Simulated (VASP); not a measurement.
Here is a VASP 6.6.1 calculation.

File INCAR:

```
  ALGO = Normal
  EDIFF = 1E-6
  ENCUT = 520
  GGA = PS
  ISIF = 2
  ISMEAR = 0
  ISPIN = 2
  LASPH = True
  LCHARG = False
  LMAXMIX = 4
  LORBIT = 11
  LREAL = Auto
  LWAVE = False
  MAGMOM = 0 0 0 0 0 0 0 0 0 0 0 0 0 0 0 0 4
  NBANDS = 54
  NELECT = 71.0
  NELM = 150
  PREC = Accurate
  SIGMA = 0.02
```

Contents of KPOINTS:

```
k-points
0
Gamma
  3 3 3
```

Contents of POSCAR:

```
FeSi16
1.0
    0.0000000000      5.4338342048     -5.4338342048
    5.4338342048      5.4338342048      0.0000000000
    5.4338342048      0.0000000000     -5.4338342048
Si Fe
16 1
Direct
    0.1292585949      0.1300209877      0.1234309425
    0.1283473648      0.6209168083      0.1219323653
    0.6150991308      0.1302226550      0.1247488102
    0.6265033947      0.6270158346      0.1197406442
    0.1224948158      0.1213131266      0.6346588343
    0.1215056313      0.6278038556      0.6226041343
    0.6277498113      0.1220132360      0.6230449652
    0.6282118029      0.6273609754      0.6229344376
    0.2509928698      0.7510080804      0.2489695272
    0.2426881720      0.2488541353      0.2635627224
    0.7482510072      0.7512608225      0.2492457950
    0.7490300685      0.2516255787      0.2492661480
    0.2539824945      0.7441799613      0.7479087694
    0.2534288966      0.2537519505      0.7492902202
    0.7503087831      0.7508120796      0.7486086103
    0.7438036110      0.2531757557      0.7502080526
   -0.0077723863     -0.0020797015      0.0154777611
```

Potentials or basis: VASP PAW PBE potentials, release 64 (Si, Fe).

Command:

```console
$ cat potpaw_PBE.64/Si/POTCAR potpaw_PBE.64/Fe/POTCAR > POTCAR
$ mpirun -np 1 vasp_std > vasp.out
```

Problem. Predict the net moment.

Solution. 2.92 μB per cell.

Problem. Predict the largest force.

Solution. 0.020 eV/Å.

Forces on the atoms (eV/Å):
```
Si   0.019  0.006 -0.003
Si   0.000 -0.010 -0.010
Si   0.014  0.001  0.006
Si   0.003  0.000  0.000
Si   0.003  0.009  0.013
Si   0.002  0.001  0.000
Si   0.001  0.001  0.000
Si   0.001  0.000  0.002
Si  -0.007 -0.004  0.002
Si  -0.005 -0.004 -0.003
Si  -0.007  0.002 -0.005
Si  -0.006  0.000 -0.001
Si  -0.004 -0.002 -0.002
Si  -0.002  0.000  0.000
Si  -0.002  0.000  0.000
Si  -0.004  0.000  0.001
Fe  -0.007  0.001  0.000
```

Caveat: the cell carries a net charge on a neutralising background, which shifts energy and pressure; the cell differs from its parent crystal (with an interstitial atom, then relaxed in part); the PAW data sets were made with another functional, which shifts forces and pressure a little.

The PBEsol single point behind this (17 atoms in its input) needed 24 min of wall time on one MPI rank of Intel Xeon 8259CL. The host was shared with other jobs, which can slow a run.
